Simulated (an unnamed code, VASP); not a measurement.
Two plane-wave programs on Na2Be

The input INCAR:

```
  ALGO = Fast
  EDIFF = 1E-7
  EDIFFG = -0.01
  ENCUT = 600
  GGA = PE
  IBRION = 2
  ISIF = 3
  ISMEAR = 0
  LASPH = T
  LCHARG = F
  LREAL = F
  LWAVE = F
  NELM = 80
  NSW = 100
  PREC = Accurate
  SIGMA = 0.1
```

The input KPOINTS:

```
k-points
0
Gamma
  12 12 16
```

The input POSCAR:

```
Na2Be
1.0
    5.0508494455      0.0000000000      0.0000000000
   -2.5254247227      4.3741639305      0.0000000000
    0.0000000000      0.0000000000      3.0060733248
Na Be
2 1
Direct
    0.3333333333      0.6666666667      0.5000000000
    0.6666666667      0.3333333333      0.5000000000
    0.0000000000      0.0000000000      0.0000000000
```

Input for the unnamed code:

```yaml
crystal:
  lattice:
    - [5.0508494455, 0.0, 0.0]
    - [-2.5254247227, 4.3741639305, 0.0]
    - [0.0, 0.0, 3.0060733248]
  atoms:
    - { symbol: Na, position: [0.3333333333, 0.6666666667, 0.5] }
    - { symbol: Na, position: [0.6666666667, 0.3333333333, 0.5] }
    - { symbol: Be, position: [0.0, 0.0, 0.0] }
basis:
  ecutwfc: 420
kpoints:
  mp_grid: { grid: [12, 12, 16] }
hamiltonian:
  xc: pbe
scf:
  occupations: { method: gaussian, width: 0.1 }
output:
  forces: true
  stress: true
  eigenvalues: true
relax:
  adjacent_minimum: "off"
  f_tol: 0.01
  max_steps: 80
  cell: { stress_tol: 0.05 }
```

Alike in both runs: task relaxation of cell and atoms; functional PBE; k mesh 12 × 12 × 16; occupations gaussian, width 0.1 eV; no spin polarisation.

```csv
,VASP,unnamed code
version,VASP 6.6.1,unnamed code
potentials or method,"VASP PAW PBE potentials, release 64 (Na_pv, Be)","scalar-relativistic, plane waves, PAW"
plane-wave cutoff (eV),600,420
valence electrons in the cell,16,20
```

|  | VASP | unnamed code | unnamed code less VASP |
| --- | --- | --- | --- |
| gap on the k mesh at the Fermi level, each at its own relaxed structure (eV) | none | none | - |
| relaxed volume (Å³/atom) | 21.37 | 21.33 | -0.040 |
| relaxed length of the cell vector where the two differ most in proportion (Å) | 5.214 | 5.209 | -0.0047 |

A gap of «none» marks a metal or a gap that the smearing closes. VASP's potentials hold 16 valence electrons a cell and the unnamed code's 20, so a difference there can come from the potentials and not from the codes.

Time and hardware:

- unnamed code: 58 s of wall time on 1 thread of an Arm Neoverse V1, started by `dft run input.yaml --threads 1 --pin off --max-ram 2560MiB --backend cpu --events-out ev --progress --plain --runs-dir out`.

Each time is that of a single run on a host shared with other jobs, which can slow it. The unnamed code's time covers its whole relaxation, of 7 steps. The unnamed code was a development build. These times show the scale of the cost.
